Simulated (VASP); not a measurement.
A run of VASP 6.6.1 is set up as follows.

The input INCAR:

```
SYSTEM = LiCl
PREC = Accurate ; ENCUT = 650
EDIFF = 1E-6 ; ISMEAR = -1
SIGMA = 0.05 ; LREAL = Auto
LASPH = .TRUE. ; NELM = 120
ALGO = Normal ; ISIF = 2
LWAVE = .FALSE. ; LCHARG = .FALSE.
GGA = PS ; NBANDS = 192
ISYM = 0 ; GGA_COMPAT = .FALSE.
```

Contents of KPOINTS:

```
Automatic mesh
0
Gamma
  1 1 1
  0.25 0.25 0.25
```

Contents of POSCAR:

```
LiCl
1.0
   10.1327090000      0.0000000000      0.0000000000
    0.0000000000     10.1327090000      0.0000000000
    0.0000000000      0.0000000000     10.1327090000
Cl Li
31 31
Direct
    0.2465770000      0.0000060000      0.4997840000
    0.2466090000      0.4997650000      0.9999380000
    0.2416140000      0.4997690000      0.4997880000
    0.7495130000      0.9997470000      0.9998680000
    0.7521140000      0.9998390000      0.4998080000
    0.7521160000      0.4996150000      0.9998260000
    0.7583570000      0.4997890000      0.5000560000
    0.0052920000      0.2430730000      0.9999450000
    0.0011690000      0.2463840000      0.4999630000
    0.0053430000      0.7564260000      0.9998180000
    0.0010880000      0.7531650000      0.4997870000
    0.4938780000      0.2421310000      0.9999290000
    0.4983110000      0.2395520000      0.4998660000
    0.4940470000      0.7569870000      0.9996670000
    0.4979770000      0.7601110000      0.4997720000
    0.0053120000      0.9998450000      0.2431660000
    0.0051940000      0.9996640000      0.7563630000
    0.0010450000      0.4997200000      0.2464270000
    0.0010900000      0.4996950000      0.7532320000
    0.4938130000      0.9995950000      0.2422310000
    0.4939600000      0.9996400000      0.7571780000
    0.4983840000      0.4998300000      0.2395380000
    0.4981550000      0.4996940000      0.7602930000
    0.2492440000      0.2435130000      0.2436920000
    0.2490470000      0.2435010000      0.7562100000
    0.2490630000      0.7558730000      0.2436150000
    0.2489700000      0.7560040000      0.7560520000
    0.7501880000      0.2478200000      0.2479950000
    0.7502060000      0.2477500000      0.7519190000
    0.7501750000      0.7517740000      0.2477830000
    0.7500930000      0.7517400000      0.7517170000
    0.9772390000      0.9998150000      0.9996990000
    0.9965150000      0.9994760000      0.5000030000
    0.9968990000      0.4994530000      0.9999470000
    0.9991740000      0.4993820000      0.4997740000
    0.5206800000      0.9994980000      0.9998770000
    0.5020790000      0.9998150000      0.5002220000
    0.5025410000      0.4995670000      0.9999340000
    0.2518940000      0.2730720000      0.9998630000
    0.2554820000      0.2582040000      0.4995590000
    0.2514980000      0.7266230000      0.9995910000
    0.2551140000      0.7411910000      0.4999600000
    0.7477550000      0.2542060000      0.9999370000
    0.7434200000      0.2571910000      0.4998040000
    0.7476300000      0.7453030000      0.9996480000
    0.7427830000      0.7421530000      0.4995680000
    0.2514660000      0.9995080000      0.2729220000
    0.2514690000      0.9997330000      0.7265430000
    0.2559180000      0.5000840000      0.2582360000
    0.2554280000      0.4999030000      0.7410950000
    0.7475720000      0.9999240000      0.2543040000
    0.7475520000      0.9999270000      0.7454310000
    0.7433480000      0.4999210000      0.2576330000
    0.7432710000      0.4996380000      0.7426110000
    0.9995900000      0.2516370000      0.2519830000
    0.9992360000      0.2516340000      0.7481890000
    0.9994220000      0.7480060000      0.2518260000
    0.9987850000      0.7478140000      0.7480260000
    0.4999090000      0.2561870000      0.2561270000
    0.4996080000      0.2561580000      0.7433560000
    0.4997740000      0.7436360000      0.2559500000
    0.4995650000      0.7432800000      0.7433420000
```

Potentials or basis: VASP PAW PBE potentials, release 64 (Cl, Li_sv).

The run is started by

```sh
$ cat potpaw_PBE.64/Cl/POTCAR potpaw_PBE.64/Li_sv/POTCAR > POTCAR
$ mpirun -np 1 vasp_std > vasp.out
```

(1) Estimate the band gap on the k mesh.

(2) Estimate the largest force.

Results:

(1) 5.30 eV.

(2) 0.022 eV/Å.

Caveat: the PAW data sets were made with another functional, which shifts forces and pressure a little.

The PBEsol single point behind this (62 atoms in its input) needed 61 min of wall time on one MPI rank of AMD EPYC 7R13 (Zen 3). The host was shared with other jobs.
